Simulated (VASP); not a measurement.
Runs of VASP 6.6.1 on AlCo. The structure is that of space group Pm-3m (No. 221), or close to it. The cells are those of the table. 

| cell | k mesh | smearing | gap on the mesh (eV) | pressure (GPa) |
| --- | --- | --- | --- | --- |
| a = 2.823 Å, 2 atoms | 24 × 24 × 24 | gaussian 0.15 eV | none | 0.1 |
| a = 2.907, b = 2.907, c = 2.764 Å, 2 atoms | 18 × 18 × 18 | gaussian 0.1 eV | none | (a) |
| a = 2.907, b = 2.907, c = 2.772 Å, 2 atoms | 18 × 18 × 18 | gaussian 0.1 eV | none | -6.9 |
| a = 2.823 Å, 2 atoms | 22 × 22 × 22 | gaussian 0.15 eV | none | 0.1 |

Alike in all rows: task single point; level PBEsol; potentials or basis VASP PAW PBE potentials, release 64 (Al, Co); no spin polarisation; cutoff (eV) 520.

Estimate the missing entries.

(a) -6.5.

Caveats: the PAW data sets were made with another functional, which shifts forces and pressure a little; the run has no spin polarisation; the cell stands under tension (at least some runs).

A gap of «none» marks levels without a gap at the run's occupations.

Run times: 4 timed runs behind this (PBEsol single point; inputs of 2 atoms) took 40 s to 2.5 min of wall time each, on one MPI rank of AMD EPYC 7R43 (Zen 3) or Intel Xeon Platinum 8488C (Sapphire Rapids). Launch command: `mpirun -np 1 vasp_std > vasp.out`. The hosts were shared with other jobs, which can slow a run.
